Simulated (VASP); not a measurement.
# LaH2 (I4/mmm) in VASP: single point with PBEsol

Aim: the single point of LaH2 with PBEsol.

Program: VASP 6.6.1. These are calculated values, not measurements. Logs are shortened: lines on timing, memory, paths and dates and some standing lists are left out, and cuts for length are marked.

**1. The cell of the first run**

The typed cell holds 3 atoms: a = 3.956 Å, b = 3.956 Å, c = 3.956 Å, α = 119.99°, β = 119.99°, γ = 90.01°.

**2. Single point, PBEsol**

Contents of INCAR:

```
SYSTEM = LaH2
PREC     = Accurate       ! precision mode
ENCUT    = 520            ! plane-wave cutoff, eV
EDIFF    = 1E-7           ! SCF threshold, eV
ISMEAR   = 0              ! smearing method
SIGMA    = 0.05           ! smearing width, eV
LREAL    = .FALSE.        ! projectors in reciprocal space
LASPH    = .TRUE.         ! aspherical terms in the spheres
NELM     = 100            ! most SCF steps
ALGO     = Fast           ! electronic algorithm
ISIF     = 2              ! what is computed and relaxed
LWAVE    = .FALSE.        ! write WAVECAR
LCHARG   = .FALSE.        ! write CHGCAR
GGA      = PS             ! functional
NBANDS   = 14             ! bands
```

Contents of KPOINTS:

```
Automatic mesh
0
G
  10 10 10
  0 0 0
```

Contents of POSCAR:

```
LaH2
1.0
   -1.9781620485      1.9781620485      2.7968257767
    1.9781620485     -1.9781620485      2.7968257767
    1.9781620485      1.9781620485     -2.7968257767
La H
1 2
Direct
    0.0000000000      0.0000000000      0.0000000000
    0.7500000000      0.2500000000      0.5000000000
    0.2500000000      0.7500000000      0.5000000000
```

Potentials or basis: VASP PAW PBE potentials, release 64 (La, H).

The run is started by

```sh
$ cat potpaw_PBE.64/La/POTCAR potpaw_PBE.64/H/POTCAR > POTCAR
$ mpirun -np 1 vasp_std > vasp.out
```

OUTCAR:

```text
SYSTEM = LaH2
   PREC = Accurate
   ENCUT = 520
   EDIFF = 1E-7
   ISMEAR = 0
   LREAL = .FALSE.
   LASPH = .TRUE.
   NELM = 100
   ISIF = 2
   GGA = PS

 ion  position               nearest neighbor table
   1  0.000  0.000  0.000-
   2  0.750  0.250  0.500-
   3  0.250  0.750  0.500-

  LATTYP: Found a body centered tetragonal cell.
 ALAT       =     3.9563240970
 C/A-ratio  =     1.4138506897

  Lattice vectors:

 A1 = (  -1.9781620485,   1.9781620485,   2.7968257767)
 A2 = (   1.9781620485,  -1.9781620485,   2.7968257767)
 A3 = (   1.9781620485,   1.9781620485,  -2.7968257767)

Analysis of symmetry for initial positions (statically):
=====================================================================
 Subroutine PRICEL returns:
 Original cell was already a primitive cell.

 Routine SETGRP: Setting up the symmetry group for a
 body centered tetragonal supercell.

 Subroutine GETGRP returns: Found 16 space group operations
 (whereof 16 operations were pure point group operations)
 out of a pool of 16 trial point group operations.

The static configuration has the point symmetry D_4h.

Analysis of symmetry for dynamics (positions and initial velocities):
=====================================================================
 Subroutine PRICEL returns:
 Original cell was already a primitive cell.

 Routine SETGRP: Setting up the symmetry group for a
 body centered tetragonal supercell.

 Subroutine GETGRP returns: Found 16 space group operations
 (whereof 16 operations were pure point group operations)
 out of a pool of 16 trial point group operations.

The dynamic configuration has the point symmetry D_4h.

 Subroutine INISYM returns: Found 16 space group operations
 (whereof 16 operations are pure point group operations),
 and found     1 'primitive' translations

----------------------------------------------------------------------------------------

                                     Primitive cell

  volume of cell :      43.7773

  direct lattice vectors                    reciprocal lattice vectors
    -1.978162048  1.978162048  2.796825777     0.000000000  0.252759879  0.178774096
     1.978162048 -1.978162048  2.796825777     0.252759879  0.000000000  0.178774096
     1.978162048  1.978162048 -2.796825777     0.252759879  0.252759879  0.000000000

  length of vectors
     3.955816554  3.955816554  3.955816554     0.309592852  0.309592852  0.357456449

  position of ions in fractional coordinates (direct lattice)
     0.000000000  0.000000000  0.000000000
     0.750000000  0.250000000  0.500000000
     0.250000000  0.750000000  0.500000000

  ion indices of the primitive-cell ions
   primitive index   ion index
                 1           1
                 2           2
                 3           3

----------------------------------------------------------------------------------------

 KPOINTS: Automatic mesh

Automatic generation of k-mesh.
 Grid dimensions read from file:
 generate k-points for:   10   10   10

 Generating k-lattice:

  Cartesian coordinates                     Fractional coordinates (reciprocal lattice)
     0.000000000  0.025275988  0.017877410     0.100000000  0.000000000  0.000000000
     0.025275988  0.000000000  0.017877410     0.000000000  0.100000000  0.000000000
     0.025275988  0.025275988  0.000000000     0.000000000  0.000000000  0.100000000

  Length of vectors
     0.030959285  0.030959285  0.035745645

  Shift w.r.t. Gamma in fractional coordinates (k-lattice)
     0.000000000  0.000000000  0.000000000

 Subroutine IBZKPT returns following result:
 ===========================================

 Found    102 irreducible k-points:

 Following reciprocal coordinates:
            Coordinates               Weight
  0.000000  0.000000  0.000000      1.000000
  0.100000 -0.000000  0.000000      8.000000
  0.200000 -0.000000  0.000000      8.000000
  0.300000 -0.000000  0.000000      8.000000
  0.400000  0.000000  0.000000      8.000000
  0.500000  0.000000  0.000000      4.000000
[... 16 lines left out ...]
  0.300000  0.300000  0.000000      8.000000
  0.400000  0.300000  0.000000     16.000000
 [... further k-points ...]
   k-points           NKPTS =    102   k-points in BZ     NKDIM =    102   number of bands    NBANDS=     14
   number of dos      NEDOS =    301   number of ions     NIONS =      3
   total plane-waves  NPLWV =  27000
   dimension x,y,z NGX =    30 NGY =   30 NGZ =   30
   dimension x,y,z NGXF=    60 NGYF=   60 NGZF=   60
   ions per type =               1   2
   NGX,Y,Z   is equivalent  to a cutoff of  12.61, 12.61, 12.61 a.u.
   NGXF,Y,Z  is equivalent  to a cutoff of  25.22, 25.22, 25.22 a.u.
 SYSTEM =  LaH2
   PREC   = accura    normal or accurate (medium, high low for compatibility)
   ISTART =      0    job   : 0-new  1-cont  2-samecut
   ICHARG =      2    charge: 1-file 2-atom 10-const
   ISPIN  =      1    spin polarized calculation?
   LNONCOLLINEAR =      F non collinear calculations
   LSORBIT =      F    spin-orbit coupling
   LASPH  =      T    aspherical Exc in radial PAW
   ENCUT  =  520.0 eV  38.22 Ry    6.18 a.u.   7.36  7.36  7.36*2*pi/ulx,y,z
   NELM   =    100;   NELMIN=  2; NELMDL= -5     # of ELM steps
   EDIFF  = 0.1E-06   stopping-criterion for ELM
   LREAL  =      F    real-space projection
   EDIFFG = 0.1E-05   stopping-criterion for IOM
   NSW    =      0    number of steps for IOM
   IBRION =     -1    ionic relax: 0-MD 1-quasi-New 2-CG
   NFREE  =      0    steps in history (QN), initial steepest desc. (CG)
   ISIF   =      2    stress and relaxation
   ISYM   =      2    0-nonsym 1-usesym 2-fastsym
   POTIM  = 0.5000    time-step for ionic-motion
   TEBEG  =    0.0;   TEEND  =   0.0 temperature during run
   PSTRESS=    0.0 pullay stress
   NELECT =      13.0000    total number of electrons
   NUPDOWN=      -1.0000    fix difference up-down
   EMIN   =  10.00;   EMAX   =-10.00  energy-range for DOS
   EFERMI =   0.00;   METHOD = LEGACY
   ISMEAR =     0;   SIGMA  =   0.05  broadening in eV -4-tet -1-fermi 0-gaus
   EFERMI_NEDOS =   21; number of points for ismear=-14 and -15
   IALGO  =     68    algorithm
   IMIX   =      4    mixing-type and parameters
     AMIX     =   0.40;   BMIX     =  1.00
     AMIX_MAG =   1.60;   BMIX_MAG =  1.00
  volume/ion in A,a.u.               =      14.59        98.47
  Fermi-wavevector in a.u.,A,eV,Ry     =   1.092210  2.063978 16.230705  1.192923
  Thomas-Fermi vector in A             =   2.228471
   LORBIT       =      0    0 simple, 1 ext, 2 COOP (PROOUT), +10 PAW based schemes
   GGA     = PS    functional components
   LHFCALC =     F    Hartree Fock is set to
   AEXX    =    0.0000 exact exchange contribution
   IVDW    =     0    specifies the selected vdW correction
   LEPSILON=     F    determine dielectric tensor
   LRPA    =     F    only Hartree local field effects (RPA)
 non-spin polarized calculation
 RMM-DIIS sequential band-by-band and
 Gauss-broadening in eV      SIGMA  =   0.05
  energy-cutoff  :      520.00
  volume of cell :       43.78
 maximum number of plane-waves:      1243
 NGX is ok and might be reduce to    30
   NGX = 15   NGY = 15   NGZ = 15

 number of electron      12.9999999 magnetization

 Free energy of the ion-electron system (eV)
  ---------------------------------------------------
  ext. energy  EPLUGINS =         0.00000000
  ---------------------------------------------------
  free energy    TOTEN  =       -13.89120233 eV

  energy without entropy =      -13.89033088  energy(sigma->0) =      -13.89076661

 E-fermi :   6.5246     XC(G=0):  -9.7052

 val. band max:        6.4658973723   @ k =  -0.2000   0.5000   0.2000
 cond. band min:       6.5493125065   @ k =  -0.4000   0.2000   0.0000
 fundamental gap:      0.0834151342
 Fermi energy:         6.5245873060

 k-point     1 :       0.0000    0.0000    0.0000
  band No.  band energies     occupation
      1     -26.1158      2.00000
      2      -9.3574      2.00000
      3      -9.3574      2.00000
      4      -9.3573      2.00000
      5       0.2395      2.00000
      6       4.3345      2.00000
      7       7.5637      0.00000
      8       7.5637      0.00000
      9       7.5654      0.00000
     10       8.5472      0.00000
     11       8.5472      0.00000
     12       8.5476      0.00000
     13       9.0574      0.00000
     14       9.0574      0.00000

 k-point     2 :       0.1000   -0.0000    0.0000
  band No.  band energies     occupation
      1     -26.1047      2.00000
      2      -9.4740      2.00000
      3      -9.3696      2.00000
      4      -9.3695      2.00000
      5       0.4684      2.00000
      6       3.9890      2.00000
      7       7.6417      0.00000
      8       7.6428      0.00000
      9       7.9362      0.00000
     10       8.5179      0.00000
     11       8.5351      0.00000
     12       8.5354      0.00000
     13       9.0582      0.00000
     14       9.0584      0.00000

 k-point     3 :       0.2000   -0.0000    0.0000
  band No.  band energies     occupation
      1     -26.0754      2.00000
      2      -9.7625      2.00000
      3      -9.4013      2.00000
      4      -9.4011      2.00000
      5       1.0100      2.00000
      6       3.4593      2.00000
      7       7.7771      0.00000
      8       7.7785      0.00000
      9       8.2177      0.00000
     10       8.5104      0.00000
     11       8.5109      0.00000
     12       8.6515      0.00000
     13       9.0400      0.00000
     14       9.0489      0.00000
[... 324 lines left out ...]
 k-point    23 :       0.3000    0.3000    0.0000
  band No.  band energies     occupation
      1     -25.9769      2.00000
      2     -10.1334      2.00000
      3      -9.9895      2.00000
      4      -9.5405      2.00000
      5       2.4901      2.00000
      6       3.0374      2.00000
      7       6.4377      1.98600
      8       8.3327      0.00000
      9       8.3653      0.00000
     10       8.4491      0.00000
     11       8.8645      0.00000
     12       8.8991      0.00000
     13       8.9190      0.00000
     14       8.9668      0.00000

 k-point    24 :       0.4000    0.3000    0.0000
  band No.  band energies     occupation
      1     -25.9670      2.00000
      2     -10.2070      2.00000
      3      -9.9616      2.00000
      4      -9.5937      2.00000
      5       2.3129      2.00000
      6       3.3763      2.00000
      7       6.0160      2.00000
      8       8.3545      0.00000
      9       8.3989      0.00000
     10       8.5598      0.00000
     11       8.8560      0.00000
     12       8.9019      0.00000
     13       8.9419      0.00000
     14       8.9885      0.00000

 [... further k-points ...]
[... 5 lines left out ...]
  --------------------------------------------------------------------------------------
  -------------------------------------------------------------------------------------
  Total       -0.0329839     -0.0329839     -0.0304192      0.0000000     -0.0000000      0.0000000
  in kB       -1.2071561     -1.2071561     -1.1132920      0.0000000     -0.0000000      0.0000000
  external PRESSURE =      -1.1758681 kB  Pullay stress =       0.0000000 kB

 VOLUME and BASIS-vectors are now :
 -----------------------------------------------------------------------------
  energy-cutoff  :      520.00
  volume of cell :       43.78
      direct lattice vectors                 reciprocal lattice vectors
    -1.978162048  1.978162048  2.796825777     0.000000000  0.252759879  0.178774096
     1.978162048 -1.978162048  2.796825777     0.252759879  0.000000000  0.178774096
     1.978162048  1.978162048 -2.796825777     0.252759879  0.252759879  0.000000000

 POSITION                                       TOTAL-FORCE (eV/Angst)
 -----------------------------------------------------------------------------------
      0.00000      0.00000      0.00000         0.000000     -0.000000     -0.000000
     -0.00000      1.97816      1.39841        -0.000000      0.000000      0.000000
      1.97816     -0.00000      1.39841         0.000000     -0.000000     -0.000000
 -----------------------------------------------------------------------------------
    total drift:                                0.000000     -0.000000     -0.000000

  FREE ENERGIE OF THE ION-ELECTRON SYSTEM (eV)
  ---------------------------------------------------
  free  energy   TOTEN  =       -13.8912023350 eV

  energy  without entropy=      -13.8903308791  energy(sigma->0) =      -13.89076661
```

It took 2.5 min on 1 thread of Intel Xeon Platinum 8488C (Sapphire Rapids), shared host; peak memory 0.23 GiB.

What came out:

| Item | Value |
| --- | --- |
| Free energy | -13.8912 eV |
| Pressure | -0.1 GPa |
| Band gap on the k mesh | zero (an odd number of electrons rules out a gap without spin polarisation) |

Caveat: the PAW data sets were made with another functional, which shifts forces and pressure a little; spin-orbit coupling is left out, which moves the levels of the heavy elements.
